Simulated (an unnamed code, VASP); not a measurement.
## Si in VASP and in the unnamed code

File INCAR:

```
PREC = Accurate
ENCUT = 400
EDIFF = 1E-6
ISMEAR = -1
SIGMA = 0.1
LREAL = F
LASPH = T
NELM = 200
ALGO = Normal
ISIF = 2
LWAVE = F
LCHARG = F
ISPIN = 2
MAGMOM = 2.19
LORBIT = 11
GGA = PE
NBANDS = 12
GGA_COMPAT = F
```

File KPOINTS:

```
regular mesh
0
Gamma
  1 1 1
```

Contents of POSCAR:

```
Si
1.0
    8.5000000000      0.0000000000      0.0000000000
    0.0000000000      8.5000000000      0.0000000000
    0.0000000000      0.0000000000      8.5000000000
Si
1
Direct
    0.0000000000      0.0000000000      0.0000000000
```

Input for the unnamed code:

```yaml
crystal:
  lattice:
    - [8.5, 0, 0]
    - [0, 8.5, 0]
    - [0, 0, 8.5]
  atoms:
    - { symbol: Si, position: [0, 0, 0] }
kpoints:
  mp_grid: { grid: [1, 1, 1], shift: [0, 0, 0] }
hamiltonian:
  xc: pbe
  pseudopotentials: { kind: nc }
scf:
  occupations: { method: fermi_dirac }
  algorithm: direct_min
magnetization:
  spin_polarized: true
```

Alike in both runs: task single point; functional PBE; k mesh 1 × 1 × 1; collinear spin.

|  | VASP | unnamed code |
| --- | --- | --- |
| version | VASP 6.6.1 | unnamed-code development build |
| potentials or method | VASP PAW PBE potentials, release 64 (Si) | scalar-relativistic |
| plane-wave cutoff (eV) | 400 | 490 |
| occupations | fermi-dirac, width 0.1 eV | fermi-dirac |

The unnamed code gave:

```
net moment per atom (μB)                                      : 2.00
size of the moment on the site where the two differ most (μB) : 1.99
```

**Question.** Which values does VASP return?

**Answer.** net moment per atom (μB): 2.00; size of the moment on the site where the two differ most (μB): 0.57.

Site moments also hang on the region over which each program counts them. The unnamed code's warnings: negative dielectric reading, open shared shell at semilocal close.
